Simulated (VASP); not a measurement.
# SiC62 (a cell with a defect) in VASP: notebook, part 3 of 3

VASP 6.6.1.

### 4 Relaxation of the atoms, PBEsol

INCAR reads:

```
SYSTEM = SiC62
PREC = Accurate
ENCUT = 520
EDIFF = 1E-7
ISMEAR = -1
SIGMA = 0.05
LREAL = Auto
LASPH = .TRUE.
NELM = 120
ALGO = Normal
ISIF = 2
LWAVE = .FALSE.
LCHARG = .FALSE.
GGA = PS
IBRION = 2
NSW = 100
EDIFFG = -0.03
ISYM = -1
GGA_COMPAT = .FALSE.
NELMIN = 4
```

KPOINTS reads:

```
explicit points
1
Reciprocal
  0.25000000   0.25000000   0.25000000 1
```

POSCAR reads:

```
SiC62
1.0
    7.1076060000      0.0000000000      0.0000000000
    0.0000000000      7.1076060000      0.0000000000
    0.0000000000      0.0000000000      7.1076060000
C Si
62 1
Direct
    0.0017240000      0.9942650000      0.9994390000
    0.0012140000      0.0044910000      0.5006380000
    0.9976930000      0.4979100000      0.0021650000
    0.0019210000      0.4956380000      0.5023290000
    0.5000210000      0.0034080000      0.9936940000
    0.4984190000      0.0011030000      0.4979940000
    0.4990280000      0.5032050000      0.0014650000
    0.1213880000      0.1232530000      0.1268350000
    0.1241290000      0.1249180000      0.6290020000
    0.1236280000      0.6277100000      0.1290960000
    0.1204800000      0.6265410000      0.6209760000
    0.6246730000      0.1224840000      0.1247130000
    0.6233970000      0.1250680000      0.6239920000
    0.6225490000      0.6262420000      0.1261880000
    0.6220590000      0.6264560000      0.6225200000
    0.2491280000      0.2510440000      0.9991020000
    0.2490360000      0.7470960000      0.9982420000
    0.2484640000      0.7535870000      0.5043730000
    0.7454720000      0.2506300000      0.9980620000
    0.7515590000      0.2497430000      0.4998490000
    0.7541980000      0.7523700000      0.0048400000
    0.7506480000      0.7454390000      0.5030960000
    0.3731440000      0.3756290000      0.1285780000
    0.3715940000      0.3732100000      0.6269920000
    0.3726630000      0.8709170000      0.1275650000
    0.3715770000      0.8733170000      0.6268500000
    0.8838240000      0.3738700000      0.1274520000
    0.8741290000      0.3789900000      0.6254940000
    0.8710760000      0.8718230000      0.1300960000
    0.8692890000      0.8710550000      0.6224420000
    0.2503530000      0.9999460000      0.2478910000
    0.2519140000      0.0008840000      0.7501470000
    0.2506210000      0.4936650000      0.2487880000
    0.2457960000      0.5001700000      0.7549850000
    0.7478740000      0.0015570000      0.2485490000
    0.7498550000      0.9971880000      0.7473930000
    0.7533150000      0.5006850000      0.2503650000
    0.7539170000      0.5023160000      0.7522810000
    0.3720190000      0.1248940000      0.3737710000
    0.3783290000      0.1276090000      0.8776110000
    0.3731290000      0.6250890000      0.3776480000
    0.3772240000      0.6242850000      0.8738550000
    0.8763610000      0.1262650000      0.3750510000
    0.8726640000      0.1285820000      0.8723120000
    0.8754940000      0.6245600000      0.3774310000
    0.8764170000      0.6246070000      0.8723560000
    0.9968700000      0.2522560000      0.2509620000
    0.9981590000      0.2503690000      0.7494800000
    0.0003190000      0.7508290000      0.2504760000
    0.0019390000      0.7489210000      0.7496490000
    0.5018110000      0.2495270000      0.2486260000
    0.5003870000      0.2462700000      0.7492260000
    0.5025750000      0.7450990000      0.2469200000
    0.4963040000      0.7509940000      0.7498570000
    0.1238040000      0.3735780000      0.3785000000
    0.1274050000      0.3700470000      0.8825170000
    0.1238160000      0.8773040000      0.3728050000
    0.1281150000      0.8720760000      0.8699560000
    0.6333280000      0.3719150000      0.3819360000
    0.6269020000      0.3755020000      0.8758520000
    0.6202130000      0.8776460000      0.3734210000
    0.6223640000      0.8736910000      0.8709190000
    0.5050440000      0.4999830000      0.5008120000
```

Potentials or basis: VASP PAW PBE potentials, release 64 (C, Si).

Started as:

```
cat potpaw_PBE.64/C/POTCAR potpaw_PBE.64/Si/POTCAR > POTCAR
mpirun -np 1 vasp_std > vasp.out
```

OUTCAR:

```text
SYSTEM = SiC62
   PREC = Accurate
   ENCUT = 520
   EDIFF = 1E-7
   ISMEAR = -1
   LREAL = Auto
   LASPH = .TRUE.
   NELM = 120
   ISIF = 2
   GGA = PS
   IBRION = 2
   NSW = 100
   EDIFFG = -0.03
   ISYM = -1
   NELMIN = 4

 ion  position               nearest neighbor table
   1  0.002  0.994  0.999-   8 1.54  58 1.55  29 1.58  44 1.60
   2  0.001  0.004  0.501-   9 1.53  43 1.53  57 1.55  30 1.59
   3  0.998  0.498  0.002-  27 1.49  56 1.55  46 1.55  10 1.57
   4  0.002  0.496  0.502-  55 1.51  28 1.51  11 1.51  45 1.56
   5  0.500  0.003  0.994-  40 1.49  62 1.54  12 1.54  25 1.62
   6  0.498  0.001  0.498-  61 1.52  39 1.54  13 1.54  26 1.57
   7  0.499  0.503  0.001-  42 1.52  14 1.52  23 1.56  60 1.56
   8  0.121  0.123  0.127-  31 1.53   1 1.54  47 1.55  16 1.57
   9  0.124  0.125  0.629-   2 1.53  48 1.53  32 1.53
  10  0.124  0.628  0.129-  49 1.51  17 1.54  33 1.56   3 1.57
  11  0.120  0.627  0.621-   4 1.51  50 1.52  18 1.53  34 1.58
  12  0.625  0.122  0.125-  35 1.51  51 1.53   5 1.54  19 1.54
  13  0.623  0.125  0.624-  52 1.52   6 1.54  20 1.55  36 1.55
  14  0.623  0.626  0.126-  53 1.48   7 1.52  21 1.56  37 1.56
  15  0.622  0.626  0.623-  63 1.50  22 1.51  54 1.55  38 1.58
  16  0.249  0.251  0.999-  56 1.47  40 1.54  23 1.55   8 1.57
  17  0.249  0.747  0.998-  58 1.54  42 1.54  10 1.54  25 1.55
[... 30 lines left out ...]
  48  0.998  0.250  0.749-  44 1.52   9 1.53  28 1.55  56 1.57
  49  0.000  0.751  0.250-  10 1.51  29 1.52  57 1.53  45 1.55
  50  0.002  0.749  0.750-  58 1.52  11 1.52  46 1.53  30 1.57
  51  0.502  0.250  0.249-  12 1.53  23 1.54  39 1.56  59 1.59  63 2.53
  52  0.500  0.246  0.749-  40 1.52  13 1.52  24 1.55  60 1.57  63 2.52
  53  0.503  0.745  0.247-  14 1.48  25 1.54  61 1.55  41 1.56  63 2.51
  54  0.496  0.751  0.750-  62 1.52  42 1.52  26 1.52  15 1.55  63 2.51
  55  0.124  0.374  0.379-   4 1.51  47 1.54  33 1.55
  56  0.127  0.370  0.883-  16 1.47  34 1.54   3 1.55  48 1.57
  57  0.124  0.877  0.373-  49 1.53  31 1.54   2 1.55  18 1.56
  58  0.128  0.872  0.870-  50 1.52  32 1.53  17 1.54   1 1.55
  59  0.633  0.372  0.382-  20 1.47  63 1.54  37 1.56  51 1.59
  60  0.627  0.376  0.876-  19 1.50  38 1.55   7 1.56  52 1.57
  61  0.620  0.878  0.373-   6 1.52  35 1.54  53 1.55  22 1.61
[... 226 lines left out ...]
  ext. energy  EPLUGINS =         0.00000000
  ---------------------------------------------------
  free energy    TOTEN  =      -584.89568143 eV

  energy without entropy =     -584.75133271  energy(sigma->0) =     -584.82350707

------------------------ aborting loop because EDIFF is reached ----------------------------------------

  FORCE on cell =-STRESS in cart. coord.  units (eV):
  Direction    XX          YY          ZZ          XY          YZ          ZX
  --------------------------------------------------------------------------------------
  -------------------------------------------------------------------------------------
  Total       32.7787054     31.9744346     36.8481408     -3.4396025      2.3557250      0.2016703
  in kB      146.2622816    142.6735343    164.4205615    -15.3478942     10.5115108      0.8998759
  external PRESSURE =     151.1187925 kB  Pullay stress =       0.0000000 kB
[... 272 lines left out ...]
  FREE ENERGIE OF THE ION-ELECTRON SYSTEM (eV)
  ---------------------------------------------------
  free  energy   TOTEN  =      -590.7759888461 eV

  energy  without entropy=     -590.7555360502  energy(sigma->0) =     -590.76576245

[... ionic steps 4 to 20 ...]

--------------------------------------- Ionic step       21  -------------------------------------------

 number of electron     252.0000011 magnetization

------------------------ aborting loop because EDIFF is reached ----------------------------------------
[... 189 lines left out ...]
--------------------------------------- Ionic step       23  -------------------------------------------

 number of electron     252.0000011 magnetization

 Free energy of the ion-electron system (eV)
  ---------------------------------------------------
  ext. energy  EPLUGINS =         0.00000000
  ---------------------------------------------------
  free energy    TOTEN  =      -592.41200315 eV

  energy without entropy =     -592.41193110  energy(sigma->0) =     -592.41196712

 E-fermi :  10.9567     XC(G=0): -13.4404

 val. band max:       10.4387980922   @ k =   0.2500   0.2500   0.2500
 cond. band min:      11.4746541370   @ k =   0.2500   0.2500   0.2500
 fundamental gap:      1.0358560448
 Fermi energy:        10.9567260762

 k-point     1 :       0.2500    0.2500    0.2500
  band No.  band energies     occupation
      1     -11.3441      2.00000
      2     -10.3165      2.00000
      3     -10.2203      2.00000
      4      -9.9652      2.00000
      5      -9.1569      2.00000
      6      -9.1044      2.00000
[... 130 lines left out ...]
    137      15.9118      0.00000
    138      16.3453      0.00000
 [bands above 138 left out]

------------------------ aborting loop because EDIFF is reached ----------------------------------------

  FORCE on cell =-STRESS in cart. coord.  units (eV):
  Direction    XX          YY          ZZ          XY          YZ          ZX
  --------------------------------------------------------------------------------------
  -------------------------------------------------------------------------------------
  Total        9.4920573      9.4952720     43.8770599    -16.3648078     -5.0416208     -5.0182095
  in kB       42.3546306     42.3689749    195.7843914    -73.0216185    -22.4962809    -22.3918170
  external PRESSURE =      93.5026656 kB  Pullay stress =       0.0000000 kB
[... 78 lines left out ...]
  FREE ENERGIE OF THE ION-ELECTRON SYSTEM (eV)
  ---------------------------------------------------
  free  energy   TOTEN  =      -592.4120031519 eV

  energy  without entropy=     -592.4119310952  energy(sigma->0) =     -592.41196712

 reached required accuracy - stopping structural energy minimisation
```

OSZICAR:

```text
N       E                     dE             d eps       ncg     rms          rms(c)
DAV:   1     0.844014011964E+03    0.84401E+03   -0.13587E+05   316   0.157E+03
DAV:   2    -0.540759974495E+03   -0.13848E+04   -0.13353E+04   394   0.296E+02
DAV:   3    -0.609155710079E+03   -0.68396E+02   -0.67781E+02   384   0.644E+01
[... 250 lines left out ...]
DAV:   2    -0.592412012819E+03   -0.57509E-04   -0.79547E-04   392   0.725E-02    0.266E-02
DAV:   3    -0.592412004391E+03    0.84280E-05   -0.26501E-05   376   0.154E-02    0.136E-02
DAV:   4    -0.592412003421E+03    0.97045E-06   -0.11398E-05   384   0.796E-03    0.582E-03
DAV:   5    -0.592412003234E+03    0.18707E-06   -0.57632E-06   384   0.390E-03    0.330E-03
DAV:   6    -0.592412003152E+03    0.81694E-07   -0.85108E-07   280   0.187E-03
  23 F= -.59241200E+03 E0= -.59241197E+03  d E =-.312824E-03
```

CONTCAR:

```text
SiC62
   1.00000000000000
     7.1076059999999996    0.0000000000000000    0.0000000000000000
     0.0000000000000000    7.1076059999999996    0.0000000000000000
     0.0000000000000000    0.0000000000000000    7.1076059999999996
  C               Si
    62     1
Direct
     0.9999166943859956    0.9998760354311403    0.9995073487726640
     0.0114047919678812    0.0113787519492008    0.5009021843719366
     0.9970113624501554    0.5028059099843564    0.0025989442410589
     0.0037593081331511    0.4958814633716134    0.4996173474794026
     0.5028349847024245    0.9969424346137590    0.0026267375619372
     0.4959213425752930    0.0037362843394176    0.4996629608687426
[... 55 lines left out ...]
     0.6258183051273128    0.8756754191582303    0.8764314540967157
     0.4778285740714256    0.4777655372352948    0.5058558887094643

  0.00000000E+00  0.00000000E+00  0.00000000E+00
  0.00000000E+00  0.00000000E+00  0.00000000E+00
  0.00000000E+00  0.00000000E+00  0.00000000E+00
  0.00000000E+00  0.00000000E+00  0.00000000E+00
  0.00000000E+00  0.00000000E+00  0.00000000E+00
  0.00000000E+00  0.00000000E+00  0.00000000E+00
[... 55 lines left out ...]
  0.00000000E+00  0.00000000E+00  0.00000000E+00
  0.00000000E+00  0.00000000E+00  0.00000000E+00
```

Run time: 77 min. Hardware: 1 thread of Intel Xeon 8259CL, shared host; peak memory 0.44 GiB.

Results:

```
Free energy                  : -592.4120 eV
Energy gained by relaxing    : 119.3 meV/atom
Ionic steps                  : 23
Pressure after relaxing      : 9.4 GPa
Largest force after relaxing : 0.025 eV/Å
Band gap on the k mesh       : 1.04 eV
```

Forces in eV/Å, atoms in the order of the input:
```
C    0.002 -0.006  0.000
C    0.008 -0.002 -0.004
C   -0.011  0.004  0.004
C   -0.001  0.001 -0.002
C    0.008 -0.006  0.006
C    0.001 -0.003 -0.008
C    0.005  0.003 -0.009
C   -0.003  0.000 -0.010
C   -0.012 -0.004  0.004
C   -0.005  0.000  0.001
C   -0.005 -0.009  0.001
C    0.002 -0.001 -0.003
C   -0.006 -0.005  0.000
C   -0.007 -0.010 -0.005
C    0.000 -0.002  0.011
C    0.011  0.005  0.001
C    0.002 -0.011 -0.004
C   -0.003  0.008 -0.009
C   -0.009  0.002 -0.002
C    0.004 -0.003 -0.005
C   -0.001 -0.006  0.007
C   -0.001  0.004  0.005
C    0.001 -0.002 -0.003
C    0.013  0.016 -0.007
C    0.008  0.006 -0.007
C    0.005  0.001  0.011
C    0.010  0.003 -0.013
C    0.002  0.004  0.011
C    0.007  0.001 -0.002
C    0.002  0.004  0.004
C    0.001 -0.020  0.010
C    0.003  0.001 -0.025
C    0.005  0.004  0.009
C   -0.004 -0.001 -0.002
C   -0.007 -0.004  0.013
C   -0.002 -0.001 -0.018
C   -0.001  0.006  0.008
C    0.005  0.003  0.005
C    0.013 -0.021 -0.004
C   -0.006  0.010 -0.001
C    0.006 -0.011  0.011
C    0.004 -0.002  0.008
C   -0.002  0.003 -0.005
C    0.006 -0.006  0.004
C    0.004 -0.002  0.006
C    0.000  0.006  0.001
C   -0.011  0.004  0.013
C    0.000  0.007 -0.020
C   -0.006 -0.005  0.009
C   -0.005 -0.003 -0.009
C    0.001 -0.006  0.000
C   -0.008  0.000  0.001
C    0.001  0.006  0.004
C    0.004  0.009 -0.003
C   -0.014  0.009  0.001
C    0.004  0.000  0.001
C    0.000 -0.001  0.001
C   -0.019  0.007  0.007
C   -0.002  0.000  0.001
C   -0.003  0.008  0.004
C    0.000 -0.005  0.004
C    0.008  0.004 -0.002
Si  -0.003  0.010 -0.006
```

Step by step:
```
step  energy change (eV)  largest force (eV/Å)  pressure (GPa)
   1              0.0000               16.4623           15.11
   2             14.3176               13.1947           20.94
   3             -5.8803                4.3510           10.84
   4             -5.8973                4.2169           10.86
   5             -5.6530                5.5736           12.27
   6             -6.7764                2.0286           10.93
   7             -7.0685                2.2351           11.01
   8             -7.1242                1.3029           10.93
   9             -7.2885                1.1223           10.69
  10             -7.2919                0.9333           10.71
  11             -7.3954                0.8468           10.41
  12             -7.3968                0.9366           10.38
  13             -7.4681                0.4677            9.88
  14             -7.4681                0.4736            9.87
  15             -7.4984                0.2767            9.50
  16             -7.4989                0.2354            9.54
  17             -7.5106                0.1962            9.36
  18             -7.5109                0.1715            9.39
  19             -7.5148                0.0948            9.35
  20             -7.5150                0.0915            9.35
  21             -7.5160                0.0476            9.34
  22             -7.5160                0.0487            9.34
  23             -7.5163                0.0253            9.35
```

Final structure:
```cif
data_structure
_symmetry_space_group_name_H-M 'P 1'
_symmetry_Int_Tables_number 1
_cell_length_a 7.1076
_cell_length_b 7.1076
_cell_length_c 7.1076
_cell_angle_alpha 90.000
_cell_angle_beta 90.000
_cell_angle_gamma 90.000
_cell_volume 359.06
loop_
_atom_site_label
_atom_site_type_symbol
_atom_site_fract_x
_atom_site_fract_y
_atom_site_fract_z
_atom_site_occupancy
C1 C 0.99992 0.99988 0.99951 1
C2 C 0.01140 0.01138 0.50090 1
C3 C 0.99701 0.50281 0.00260 1
C4 C 0.00376 0.49588 0.49962 1
C5 C 0.50284 0.99694 0.00263 1
C6 C 0.49592 0.00374 0.49966 1
C7 C 0.49957 0.49952 0.99928 1
C8 C 0.12477 0.12472 0.12437 1
C9 C 0.14560 0.14550 0.64266 1
C10 C 0.12176 0.62863 0.12159 1
C11 C 0.12451 0.62407 0.62505 1
C12 C 0.62864 0.12173 0.12163 1
C13 C 0.62414 0.12444 0.62508 1
C14 C 0.62441 0.62437 0.12526 1
C15 C 0.63268 0.63263 0.63619 1
C16 C 0.24948 0.24943 0.00314 1
C17 C 0.24989 0.74964 0.99789 1
C18 C 0.24568 0.75462 0.49944 1
C19 C 0.74968 0.24982 0.99789 1
C20 C 0.75468 0.24562 0.49944 1
C21 C 0.74996 0.74992 0.00081 1
C22 C 0.75258 0.75254 0.50176 1
C23 C 0.37558 0.37557 0.12345 1
C24 C 0.33273 0.33262 0.64914 1
C25 C 0.37625 0.87351 0.12217 1
C26 C 0.37477 0.87706 0.62550 1
C27 C 0.87354 0.37623 0.12216 1
C28 C 0.87713 0.37471 0.62548 1
C29 C 0.87552 0.87550 0.12542 1
C30 C 0.88124 0.88118 0.62508 1
C31 C 0.25065 0.00032 0.24778 1
C32 C 0.25368 0.00162 0.75592 1
C33 C 0.24498 0.50196 0.24381 1
C34 C 0.24245 0.49495 0.75687 1
C35 C 0.75243 0.99992 0.25110 1
C36 C 0.75091 0.00046 0.74952 1
C37 C 0.75126 0.49785 0.24802 1
C38 C 0.75239 0.50115 0.75257 1
C39 C 0.38242 0.11665 0.35727 1
C40 C 0.37846 0.11925 0.88446 1
C41 C 0.35952 0.63720 0.36331 1
C42 C 0.37478 0.62370 0.87498 1
C43 C 0.88109 0.12538 0.37717 1
C44 C 0.87563 0.12536 0.87464 1
C45 C 0.87497 0.62553 0.37407 1
C46 C 0.87575 0.62578 0.87639 1
C47 C 0.00031 0.25060 0.24775 1
C48 C 0.00170 0.25359 0.75589 1
C49 C 0.99995 0.75241 0.25110 1
C50 C 0.00057 0.75086 0.74947 1
C51 C 0.50200 0.24502 0.24387 1
C52 C 0.49505 0.24237 0.75688 1
C53 C 0.49789 0.75120 0.24803 1
C54 C 0.50120 0.75231 0.75261 1
C55 C 0.11661 0.38241 0.35721 1
C56 C 0.11933 0.37838 0.88444 1
C57 C 0.12543 0.88106 0.37717 1
C58 C 0.12547 0.87557 0.87463 1
C59 C 0.63726 0.35952 0.36335 1
C60 C 0.62377 0.37470 0.87498 1
C61 C 0.62554 0.87497 0.37409 1
C62 C 0.62582 0.87568 0.87643 1
Si1 Si 0.47783 0.47777 0.50586 1
```

Levels at points of the mesh, in eV from the valence-band top:
| k point | band 122 | band 123 | band 124 | band 125 | band 126 | band 127 | band 128 | band 129 | band 130 | band 131 |
| --- | --- | --- | --- | --- | --- | --- | --- | --- | --- | --- |
| (0.25, 0.25, 0.25) | -2.21 | -1.96 | -1.34 | -1.21 | 0.00 | 1.04 | 2.36 | 4.21 | 4.22 | 4.40 |

Caveat: the PAW data sets were made with another functional, which shifts forces and pressure a little.

### 5 Overview

| task | level | cell | cutoff (eV) | gap on the mesh (eV) | pressure (GPa) | largest force (eV/Å) |
| --- | --- | --- | --- | --- | --- | --- |
| single point | PBEsol | as given, atomic positions A | 520 | 1.03 | 9.4 | 0.05 |
| single point | r2SCAN | as given, atomic positions A | 580 | 1.16 | 11.5 | 0.56 |
| relaxation of the atoms | PBEsol | atoms relaxed, atomic positions B | 520 | 1.04 | 9.4 | 0.03 |

Alike in all rows: potentials or basis VASP PAW PBE potentials, release 64 (C, Si); no spin polarisation; k mesh 1 × 1 × 1, shifted; smearing fermi-dirac 0.05 eV.

Caveats: the PAW data sets were made with another functional, which shifts forces and pressure a little.

Total energies depend on the potentials used, so only differences within one code and one set of settings carry meaning.
